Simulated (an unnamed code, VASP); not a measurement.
Two plane-wave programs on Zr2N

```xyz
6
Lattice="4.9404 0.0000 0.0000 0.0000 4.9404 0.0000 0.0000 0.0000 3.2726" Properties=species:S:1:pos:R:3 pbc="T T T"
Zr    1.4636    1.4636    0.0000
Zr    3.4768    3.4768    0.0000
Zr    3.9338    1.0066    1.6363
Zr    1.0066    3.9338    1.6363
N     0.0000    0.0000    0.0000
N     2.4702    2.4702    1.6363
```

Change from the starting cell: strain -0.080 along x and y, +0.000 along z, atoms carried along.

Alike in both runs: task single point; functional PBEsol; k mesh 10 × 10 × 14; occupations gaussian, width 0.15 eV; no spin polarisation.

|  | VASP | unnamed code |
| --- | --- | --- |
| version | VASP 6.6.1 | unnamed code |
| potentials or method | VASP PAW PBE potentials, release 64 (Zr_sv, N) | scalar-relativistic, plane waves, PAW |
| plane-wave cutoff (eV) | 520 | 420 |
| valence electrons in the cell | 58 | 58 |

|  | VASP | unnamed code | unnamed code less VASP |
| --- | --- | --- | --- |
| gap on the k mesh at the Fermi level (eV) | none | none | - |
| pressure (GPa) | 43.7 | 43.3 | -0.46 |
| traceless stress, the component that is largest in VASP (GPa) | -14.64 | -14.65 | -0.009 |
| rms of the force components (eV/Å) | 0.085 | 0.086 | +0.0007 |

VASP's potentials were made for PBE, not for PBEsol. Atom by atom the forces differ by 0.001 eV/Å (rms over components). A gap of «none» marks a metal or a gap that the smearing closes. Both programs put the cell under a high pressure, so it lies far from rest at this level. With one functional, cell and mesh, what is left measures potentials, basis and numerics.

Cost of the runs:

|  | VASP | unnamed code |
| --- | --- | --- |
| wall time | not given | 18 s |
| run on | 1 core | 2 threads |
| processor | AMD EPYC 9R45 (Zen 5) | Intel Xeon Platinum 8259CL (Skylake/Cascade Lake) |
| launch command | `mpirun -np 1 vasp_std > vasp.out` | `dft run input.yaml --threads 2 --pin off --max-ram 5120MiB --backend cpu --events-out ev --progress --plain --runs-dir out` |

Each time is that of a single run on a shared host, so it is rough. A time includes anything else that the run computed. The unnamed code was a development build. These times show the scale of the cost.
